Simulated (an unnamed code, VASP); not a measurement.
## Si4Cl: VASP beside the unnamed code

```
Si Cl
1.0
     5.88486    0.00000    0.00000
     1.87743    5.77747    0.00000
     1.36150    0.87385    6.82963
Si Cl
8 2
Direct
  0.18300 0.98830 0.35952
  0.47079 0.68615 0.86498
  0.71513 0.93806 0.72116
  0.43886 0.23772 0.22771
  0.13129 0.90581 0.70734
  0.76953 0.02009 0.38256
  0.56918 0.27485 0.88824
  0.40611 0.64314 0.21361
  0.05678 0.23734 0.82943
  0.75933 0.56853 0.30545
```

Change from the starting cell: the structure that the rattled cell fell into.

Alike in both runs: task relaxation of cell and atoms; functional PBE; k mesh 4 × 4 × 4; occupations gaussian, width 0.1 eV; no spin polarisation.

|  | VASP | unnamed code |
| --- | --- | --- |
| version | VASP 6.6.1 | unnamed code |
| potentials or method | VASP PAW PBE potentials, release 64 (Si, Cl) | scalar-relativistic, plane waves, PAW |
| plane-wave cutoff (eV) | 600 | 420 |
| valence electrons in the cell | 46 | 46 |

VASP gave:

```
gap on the k mesh at the Fermi level, each at its own relaxed structure (eV)  : none
relaxed volume (Å³/atom)                                                      : 23.36
relaxed length of the cell vector where the two differ most in proportion (Å) : 7.267
```

Task: Which values does the unnamed code return?

Result: gap on the k mesh at the Fermi level, each at its own relaxed structure (eV): none; relaxed volume (Å³/atom): 23.73; relaxed length of the cell vector where the two differ most in proportion (Å): 7.425.

A gap of «none» marks a metal or a gap that the smearing closes.

Cost of the runs:

|  | VASP | unnamed code |
| --- | --- | --- |
| wall time | not given | 266 s |
| run on | 1 core | 1 thread |
| processor | Intel Xeon 6975P-C (Granite Rapids) | Intel Xeon 6975P-C (Granite Rapids) |
| launch command | `mpirun -np 1 vasp_std > vasp.out` | `dft run input.yaml --threads 1 --pin off --max-ram 2560MiB --backend cpu --events-out ev --progress --plain --runs-dir out` |

Each time is that of a single run on a host shared with other jobs, which can slow it. The unnamed code's time covers its whole relaxation, of 17 steps. The unnamed code was a development build.
